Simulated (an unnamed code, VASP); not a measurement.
Given: the input of a run of the unnamed code on TlBr.

The input input.yaml:

```yaml
crystal:
  lattice:
    - [3.98, 0.0, 0.0]
    - [0.0, 3.98, 0.0]
    - [0.0, 0.0, 3.98]
  atoms:
    - { symbol: Tl, position: [0.0, 0.0, 0.0] }
    - { symbol: Br, position: [0.5, 0.5, 0.5] }
kpoints:
  mp_grid: { grid: [7, 7, 7] }
scf:
  occupations: { method: fermi_dirac, width: 0.05 }
hamiltonian:
  xc: blyp
  dispersion: d4
  pseudopotentials: { kind: all_electron, lapw: { basis_error: 0.001 } }
output:
  forces: true
  stress: true
relax:
  f_tol: 0.01
  max_steps: 60
  cell: {}
```

Potentials or basis: all-electron LAPW, scalar-relativistic.

Run with:

```console
$ dft run input.yaml --threads 1 --pin off --max-ram 3072MiB --backend cpu --events-out ev --progress --plain --runs-dir out
```

Problem. Translate it to VASP 6.6.1. Potentials there: VASP PAW PBE potentials, release 64 (Tl_d, Br).

Solution. As run (the cutoff follows the program's own potentials):

INCAR

```
SYSTEM = TlBr
PREC = Accurate
ENCUT = 500
EDIFF = 1E-7
ISMEAR = -1
SIGMA = 0.05
LREAL = .FALSE.
LASPH = .TRUE.
NELM = 120
ALGO = Normal
ISIF = 3
LWAVE = .FALSE.
LCHARG = .FALSE.
GGA = B5
ALDAX = 1.0
AGGAX = 1.0
AGGAC = 1.0
ALDAC = 0.0
IVDW = 13
VDW_S6 = 1.0
VDW_S8 = 2.34076671
VDW_A1 = 0.44488865
VDW_A2 = 4.0933009
IBRION = 2
NSW = 80
EDIFFG = -0.01
GGA_COMPAT = .FALSE.
NELMIN = 4
```

The input KPOINTS:

```
regular mesh
0
G
  7 7 7
  0 0 0
```

Contents of POSCAR:

```
TlBr
1.0
    3.9800000000      0.0000000000      0.0000000000
    0.0000000000      3.9800000000      0.0000000000
    0.0000000000      0.0000000000      3.9800000000
Tl Br
1 1
Direct
    0.0000000000      0.0000000000      0.0000000000
    0.5000000000      0.5000000000      0.5000000000
```

Potentials or basis: VASP PAW PBE potentials, release 64 (Tl_d, Br).

Launch:

```console
$ cat potpaw_PBE.64/Tl_d/POTCAR potpaw_PBE.64/Br/POTCAR > POTCAR
$ mpirun -np 1 vasp_std > vasp.out
```

Both were run:

|  | VASP | unnamed code | unnamed code less VASP |
| --- | --- | --- | --- |
| relaxed volume (Å³/atom) | 35.55 | 35.54 | -0.001 |
| relaxed length of the cell vector where the two differ most in proportion (Å) | 4.143 | 4.143 | 0.0000 |

VASP's potentials were made for PBE, not for BLYP. The unnamed code ran all-electron here, and VASP with PAW potentials.

Neither program's run includes spin-orbit coupling.

Time and hardware:

- unnamed code: 33 s of wall time on 1 thread of an Arm Neoverse V1, started by `dft run input.yaml --threads 1 --pin off --max-ram 3072MiB --backend cpu --events-out ev --progress --plain --runs-dir out`.

Each run was timed once on a shared host, so it is rough. The unnamed code's time covers its whole relaxation, of 8 steps. The unnamed code was a development build.
